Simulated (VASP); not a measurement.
# MgSe (F-43m) in VASP: notebook

The runs below take MgSe through single point, with PBE, PBE+D4, r2SCAN+D4.

Everything below comes from runs of VASP 6.6.1. Logs are shortened: lines on timing, memory, paths and dates and some standing lists are left out, and cuts for length are marked.

## 1. The cell of the first run

It takes space group F-43m (No. 216, cubic). Conventional cell: a = 6.054 Å, b = 6.054 Å, c = 6.054 Å, α = 90.00°, β = 90.00°, γ = 90.00°. Mg (site symmetry -43m) has 4 Se at 2.62 Å within 3.5 Å. Within 3.5 Å of Se (site symmetry -43m) lie 4 Mg at 2.62 Å.

## 2. Single point, PBE (27.74 Å³/atom)

File INCAR:

```
PREC = Accurate
ENCUT = 600
EDIFF = 1E-6
ISMEAR = 0
SIGMA = 0.02
LREAL = False
LASPH = True
NELM = 120
ALGO = Normal
ISIF = 2
LWAVE = False
LCHARG = True
GGA = PE
LELF = True
LVHAR = True
NBANDS = 11
GGA_COMPAT = False
```

File KPOINTS:

```
regular mesh
0
Gamma
  8 8 8
```

File POSCAR:

```
MgSe
1.0
    0.0000000000      3.0271787612      3.0271787612
    3.0271787612      0.0000000000      3.0271787612
    3.0271787612      3.0271787612      0.0000000000
Mg Se
1 1
Direct
    0.0000000000      0.0000000000      0.0000000000
    0.2500000000      0.2500000000      0.2500000000
```

Potentials or basis: VASP PAW PBE potentials, release 64 (Mg, Se).

Started as:

```console
cat potpaw_PBE.64/Mg/POTCAR potpaw_PBE.64/Se/POTCAR > POTCAR
mpirun -np 1 vasp_std > vasp.out
```

OUTCAR:

```text
PREC = Accurate
   ENCUT = 600
   EDIFF = 1E-6
   ISMEAR = 0
   LREAL = False
   LASPH = True
   NELM = 120
   ISIF = 2
   GGA = PE

 ion  position               nearest neighbor table
   1  0.000  0.000  0.000-   2 2.62   2 2.62   2 2.62   2 2.62
   2  0.250  0.250  0.250-   1 2.62   1 2.62   1 2.62   1 2.62

  LATTYP: Found a face centered cubic cell.
 ALAT       =     6.0543575224

  Lattice vectors:

 A1 = (   0.0000000000,   3.0271787612,   3.0271787612)
 A2 = (   3.0271787612,   0.0000000000,   3.0271787612)
 A3 = (   3.0271787612,   3.0271787612,   0.0000000000)

Analysis of symmetry for initial positions (statically):
=====================================================================
 Subroutine PRICEL returns:
 Original cell was already a primitive cell.

 Routine SETGRP: Setting up the symmetry group for a
 face centered cubic supercell.

 Subroutine GETGRP returns: Found 24 space group operations
 (whereof 24 operations were pure point group operations)
 out of a pool of 48 trial point group operations.

The static configuration has the point symmetry T_d .

Analysis of symmetry for dynamics (positions and initial velocities):
=====================================================================
 Subroutine PRICEL returns:
 Original cell was already a primitive cell.

 Routine SETGRP: Setting up the symmetry group for a
 face centered cubic supercell.

 Subroutine GETGRP returns: Found 24 space group operations
 (whereof 24 operations were pure point group operations)
 out of a pool of 48 trial point group operations.

The dynamic configuration has the point symmetry T_d .

 Subroutine INISYM returns: Found 24 space group operations
 (whereof 24 operations are pure point group operations),
 and found     1 'primitive' translations

----------------------------------------------------------------------------------------

                                     Primitive cell

  volume of cell :      55.4810

  direct lattice vectors                    reciprocal lattice vectors
     0.000000000  3.027178761  3.027178761    -0.165170292  0.165170292  0.165170292
     3.027178761  0.000000000  3.027178761     0.165170292 -0.165170292  0.165170292
     3.027178761  3.027178761  0.000000000     0.165170292  0.165170292 -0.165170292

  length of vectors
     4.281077260  4.281077260  4.281077260     0.286083338  0.286083338  0.286083338

  position of ions in fractional coordinates (direct lattice)
[... 82 lines left out ...]
   NSW    =      0    number of steps for IOM
   IBRION =     -1    ionic relax: 0-MD 1-quasi-New 2-CG
   NFREE  =      0    steps in history (QN), initial steepest desc. (CG)
   ISIF   =      2    stress and relaxation
   ISYM   =      2    0-nonsym 1-usesym 2-fastsym
   POTIM  = 0.5000    time-step for ionic-motion
   TEBEG  =    0.0;   TEEND  =   0.0 temperature during run
   PSTRESS=    0.0 pullay stress
   NELECT =       8.0000    total number of electrons
   NUPDOWN=      -1.0000    fix difference up-down
   EMIN   =  10.00;   EMAX   =-10.00  energy-range for DOS
   EFERMI =   0.00;   METHOD = LEGACY
   ISMEAR =     0;   SIGMA  =   0.02  broadening in eV -4-tet -1-fermi 0-gaus
   EFERMI_NEDOS =   21; number of points for ismear=-14 and -15
   IALGO  =     38    algorithm
   IMIX   =      4    mixing-type and parameters
     AMIX     =   0.40;   BMIX     =  1.00
     AMIX_MAG =   1.60;   BMIX_MAG =  1.00
  volume/ion in A,a.u.               =      27.74       187.20
  Fermi-wavevector in a.u.,A,eV,Ry     =   0.858467  1.622267 10.027017  0.736965
  Thomas-Fermi vector in A             =   1.975675
   LORBIT       =      0    0 simple, 1 ext, 2 COOP (PROOUT), +10 PAW based schemes
   GGA     = PE    functional components
   LHFCALC =     F    Hartree Fock is set to
   AEXX    =    0.0000 exact exchange contribution
   IVDW    =     0    specifies the selected vdW correction
   LEPSILON=     F    determine dielectric tensor
   LRPA    =     F    only Hartree local field effects (RPA)
 non-spin polarized calculation
 Gauss-broadening in eV      SIGMA  =   0.02
  energy-cutoff  :      600.00
  volume of cell :       55.48
 maximum number of plane-waves:      1880
 NGX is ok and might be reduce to    36
   NGX = 17   NGY = 17   NGZ = 17

 number of electron       8.0000000 magnetization

 Free energy of the ion-electron system (eV)
  ---------------------------------------------------
  ext. energy  EPLUGINS =         0.00000000
  ---------------------------------------------------
  free energy    TOTEN  =        -7.51301865 eV

  energy without entropy =       -7.51301865  energy(sigma->0) =       -7.51301865

 E-fermi :   0.4797     XC(G=0):  -7.9814

 val. band max:        0.3641607462   @ k =   0.0000   0.0000   0.0000
 cond. band min:       2.7761715167   @ k =   0.0000   0.0000   0.0000
 fundamental gap:      2.4120107705
 Fermi energy:         0.4796794357

 k-point     1 :       0.0000    0.0000    0.0000
  band No.  band energies     occupation
      1     -11.0751      2.00000
      2       0.3642      2.00000
      3       0.3642      2.00000
      4       0.3642      2.00000
      5       2.7762      0.00000
      6       7.3408      0.00000
      7       7.3408      0.00000
      8       7.3408      0.00000
      9      10.5172      0.00000
     10      10.5172      0.00000
     11      11.6647      0.00000
[... 309 lines left out ...]
 k-point    24 :      -0.3750    0.2500    0.1250
  band No.  band energies     occupation
      1     -10.5066      2.00000
      2      -2.3520      2.00000
      3      -0.9356      2.00000
      4      -0.2940      2.00000
      5       5.6275      0.00000
      6       6.1069      0.00000
      7       8.1974      0.00000
      8       8.5375      0.00000
      9      10.3466      0.00000
     10      12.0033      0.00000
     11      13.4674      0.00000

 [... further k-points ...]
[... 5 lines left out ...]
  --------------------------------------------------------------------------------------
  -------------------------------------------------------------------------------------
  Total       -0.4499899     -0.4499899     -0.4499899     -0.0000000      0.0000000      0.0000000
  in kB      -12.9947856    -12.9947856    -12.9947856     -0.0000000      0.0000000      0.0000000
  external PRESSURE =     -12.9947856 kB  Pullay stress =       0.0000000 kB

 VOLUME and BASIS-vectors are now :
 -----------------------------------------------------------------------------
  energy-cutoff  :      600.00
  volume of cell :       55.48
      direct lattice vectors                 reciprocal lattice vectors
     0.000000000  3.027178761  3.027178761    -0.165170292  0.165170292  0.165170292
     3.027178761  0.000000000  3.027178761     0.165170292 -0.165170292  0.165170292
     3.027178761  3.027178761  0.000000000     0.165170292  0.165170292 -0.165170292

 POSITION                                       TOTAL-FORCE (eV/Angst)
 -----------------------------------------------------------------------------------
      0.00000      0.00000      0.00000         0.000000      0.000000      0.000000
      1.51359      1.51359      1.51359        -0.000000     -0.000000     -0.000000
 -----------------------------------------------------------------------------------
    total drift:                                0.000000      0.000000      0.000000

  FREE ENERGIE OF THE ION-ELECTRON SYSTEM (eV)
  ---------------------------------------------------
  free  energy   TOTEN  =        -7.5130186487 eV

  energy  without entropy=       -7.5130186487  energy(sigma->0) =       -7.51301865
```

OSZICAR:

```text
N       E                     dE             d eps       ncg     rms          rms(c)
DAV:   1     0.287853736522E+02    0.28785E+02   -0.35455E+03   638   0.640E+02
DAV:   2    -0.551363430102E+01   -0.34299E+02   -0.32522E+02   806   0.926E+01
DAV:   3    -0.785967102684E+01   -0.23460E+01   -0.23415E+01   793   0.280E+01
DAV:   4    -0.787905745048E+01   -0.19386E-01   -0.19385E-01   757   0.301E+00
DAV:   5    -0.787921170158E+01   -0.15425E-03   -0.15425E-03   781   0.264E-01    0.294E+00
DAV:   6    -0.754123238410E+01    0.33798E+00   -0.73796E-01   674   0.297E+00    0.175E+00
DAV:   7    -0.750743185569E+01    0.33801E-01   -0.25794E-01   749   0.190E+00    0.996E-01
DAV:   8    -0.751318578528E+01   -0.57539E-02   -0.15914E-02   713   0.651E-01    0.372E-01
DAV:   9    -0.751288310045E+01    0.30268E-03   -0.61816E-04   731   0.117E-01    0.203E-01
DAV:  10    -0.751300245837E+01   -0.11936E-03   -0.66819E-04   710   0.106E-01    0.287E-02
DAV:  11    -0.751301689183E+01   -0.14433E-04   -0.68156E-05   743   0.325E-02    0.319E-02
DAV:  12    -0.751301857252E+01   -0.16807E-05   -0.10483E-05   770   0.135E-02    0.280E-03
DAV:  13    -0.751301864866E+01   -0.76135E-07   -0.20610E-07   459   0.236E-03
   1 F= -.75130186E+01 E0= -.75130186E+01  d E =-.214592E-18
```

stdout:

```text
POSCAR found type information on POSCAR MgSe
 POSCAR found :  2 types and       2 ions
 scaLAPACK will be used
 LDA part: xc-table for (Slater+PW92), standard interpolation
 POSCAR, INCAR and KPOINTS ok, starting setup
 FFT: planning ... GRIDC
 FFT: planning ... GRID_SOFT
 FFT: planning ... GRID
 WAVECAR not read
 entering main loop
```

Wall time 11 s (1 thread of AMD EPYC 9R45 (Zen 5), shared host); peak memory 0.18 GiB.

Results:

```yaml
Free_energy: -7.5130 eV
Pressure: -1.3 GPa
Band_gap_on_the_k_mesh: 2.41 eV
```

## 3. Single point, PBE+D4

File INCAR:

```
ALGO = Normal ; EDIFF = 1E-6
ENCUT = 600 ; GGA = PE
GGA_COMPAT = F ; ISIF = 2
ISMEAR = 0 ; IVDW = 13
LASPH = T ; LCHARG = F
LREAL = F ; LWAVE = F
NBANDS = 11 ; NELM = 120
PREC = Accurate ; SIGMA = 0.02
```

File KPOINTS:

```
k-points
0
Gamma
  8 8 8
```

POSCAR is that of step 2.

Potentials or basis: VASP PAW PBE potentials, release 64 (Mg, Se).

Started as:

```console
cat potpaw_PBE.64/Mg/POTCAR potpaw_PBE.64/Se/POTCAR > POTCAR
mpirun -np 1 vasp_std > vasp.out
```

Run time: 10 s. Hardware: 1 thread of AMD EPYC 9R45 (Zen 5), shared host; peak memory 0.18 GiB.

It converged, with:

- Free energy: -7.9487 eV
- Pressure: -2.8 GPa
- Band gap on the k mesh: 2.41 eV
- Dispersion energy per atom: -0.218 eV

Levels at points of the mesh, in eV from the valence-band top:
```tsv
k point	band 1	band 2	band 3	band 4	band 5	band 6	band 7	band 8	band 9
(0.00, 0.00, 0.00)	-11.44	0.00	0.00	0.00	2.41	6.98	6.98	6.98	10.15
(0.50, 0.00, 0.00)	-10.95	-3.02	-0.35	-0.35	4.05	6.85	6.85	7.97	11.21
(0.50, 0.50, 0.00)	-10.79	-2.78	-1.04	-1.04	3.49	4.81	10.23	10.88	10.88
```

[end of part 1 of 2]
